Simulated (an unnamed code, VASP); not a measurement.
Sc5Al11N16 in VASP and in the unnamed code

```
Al Sc N
1.0
     6.55233    0.00463    0.00899
    -3.27216    5.64156   -0.00386
     0.01396    0.00114   10.18993
Al Sc N
11 5 16
Cartesian
  1.6754 0.9422 7.7032
  -1.6034 4.6971 -0.0667
  0.0215 3.7840 2.5067
  0.0296 3.7957 7.6867
  3.3025 1.8578 -0.0581
  4.8855 0.9293 2.5512
  3.2814 1.8834 5.1497
  4.8945 0.9224 7.6460
  1.5980 4.7329 -0.0235
  1.6384 4.6999 5.1019
  3.2704 3.7683 7.6810
  -0.0423 1.8868 -0.0864
  1.6954 0.9379 2.4613
  0.0052 1.8911 5.0718
  -1.6108 4.6950 5.1269
  3.2759 3.7537 2.4586
  -0.0924 1.9173 2.0462
  1.7442 0.9918 4.5465
  0.0121 1.8852 7.2343
  1.7409 0.9062 9.6260
  -1.5327 4.6293 1.8540
  0.1081 3.8295 4.4229
  -1.6297 4.7000 7.2177
  0.0322 3.8758 9.5666
  3.4068 1.8309 1.8256
  4.8092 0.8898 4.4960
  3.2872 1.8902 7.0918
  4.8215 0.8775 9.5265
  1.5487 4.7669 1.8846
  3.2014 3.7140 4.5747
  1.6472 4.7006 7.0479
  3.2710 3.7737 9.6301
```

Alike in both runs: functional PBE; k mesh 4 × 4 × 3; no spin polarisation.

The unnamed code relaxed the structure, and its values are those at the end. VASP's run is a single point on that final structure, the one shown.

|  | VASP | unnamed code |
| --- | --- | --- |
| version | VASP 6.6.1 | unnamed code |
| potentials or method | VASP PAW PBE potentials, release 64 (Al, Sc_sv, N) | scalar-relativistic, plane waves, PAW |
| plane-wave cutoff (eV) | 520 | 420 |
| occupations | gaussian, width 0.01 eV | fixed |
| valence electrons in the cell | 168 | 168 |

|  | VASP | unnamed code | unnamed code less VASP |
| --- | --- | --- | --- |
| gap on the k mesh at the Fermi level (eV) | 3.42 | 3.42 | -0.005 |
| least direct gap on the mesh (eV) | 3.42 | 3.42 | -0.005 |
| pressure (GPa) | 0.2 | 0.0 | -0.16 |
| rms of the force components (eV/Å) | 0.026 | 0.001 | -0.0247 |

Run times:

|  | VASP | unnamed code |
| --- | --- | --- |
| wall time | not given | 101 s |
| run on | 1 core | 8 threads |
| processor | virtual AMD Turin | Intel Xeon 6975P-C (Granite Rapids) |
| launch command | `mpirun -np 1 vasp_std > vasp.out` | `dft run input.yaml --threads 8 --pin off --max-ram 20480MiB --backend cpu --events-out ev --progress --plain --runs-dir out` |

Each time is that of a single run on a host shared with other jobs, which can slow it. The unnamed code's time covers its whole relaxation, of 10 steps. The unnamed code was a development build. These times show the scale of the cost.
